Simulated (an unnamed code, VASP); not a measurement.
KBr: VASP beside the unnamed code

Contents of POSCAR:

```
KBr
1.0
    0.0000000000      3.3276520000      3.3276520000
    3.3276520000      0.0000000000      3.3276520000
    3.3276520000      3.3276520000      0.0000000000
K Br
1 1
Direct
    0.0000000000      0.0000000000      0.0000000000
    0.5000000000      0.5000000000      0.5000000000
```

INCAR.step1

```
PREC = Accurate ; ENCUT = 400
EDIFF = 1E-5 ; ISMEAR = -1
SIGMA = 0.1 ; LREAL = F
LASPH = T ; NELM = 120
ALGO = Normal ; ISIF = 2
LWAVE = T ; LCHARG = F
NBANDS = 15 ; GGA = PE
GGA_COMPAT = F
```

INCAR.step2

```
PREC = Accurate ; ENCUT = 400
EDIFF = 1E-6 ; ISMEAR = -1
SIGMA = 0.1 ; LREAL = F
LASPH = T ; NELM = 120
ALGO = Normal ; ISIF = 2
LWAVE = F ; LCHARG = F
GGA = PE ; LHFCALC = T
AEXX = 0.25 ; PRECFOCK = Normal
NBANDS = 15 ; ISTART = 1
GGA_COMPAT = F
```

KPOINTS

```
Automatic mesh
0
Gamma
  3 3 3
```

Input for the unnamed code:

```yaml
crystal:
  lattice:
    - [0.0, 3.327652, 3.327652]
    - [3.327652, 0.0, 3.327652]
    - [3.327652, 3.327652, 0.0]
  atoms:
    - { symbol: K, position: [0.0, 0.0, 0.0] }
    - { symbol: Br, position: [0.5, 0.5, 0.5] }
kpoints:
  mp_grid: { grid: [3, 3, 3], shift: [0, 0, 0] }
magnetization:
  spin_polarized: false
scf:
  occupations: { method: fermi_dirac }
hamiltonian:
  pseudopotentials: { kind: paw }
  xc: pbe0
basis:
  ecutwfc: 420
  fft_grid_basis: typed
output:
  forces: true
  stress: true
  eigenvalues: true
  bader: true
  populations: true
  elf: true
  write_potential: true
  volumetric_format: npy
  dos:
    e_range: [-12, 8]
    de: 0.05
    projected: { site_lists: { Br: [Br], K: [K] } }
```

Alike in both runs: task single point; functional PBE0; k mesh 3 × 3 × 3; no spin polarisation.

|  | VASP | unnamed code |
| --- | --- | --- |
| version | VASP 6.6.1 | unnamed code |
| potentials or method | VASP PAW PBE potentials, release 64 (K_sv, Br) | PAW plane waves |
| plane-wave cutoff (eV) | 400 | 420 |
| occupations | fermi-dirac, width 0.1 eV | fermi-dirac |
| valence electrons in the cell | 16 | 16 |

|  | VASP | unnamed code | unnamed code less VASP |
| --- | --- | --- | --- |
| gap on the k mesh at the Fermi level (eV) | 6.28 | 6.25 | -0.029 |
| pressure (GPa) | 0.0 | 0.1 | +0.08 |

The unnamed code's warnings: stress exchange threshold loose, stress scf threshold loose.

The k mesh is coarse, so the values compare programs but aren't converged.
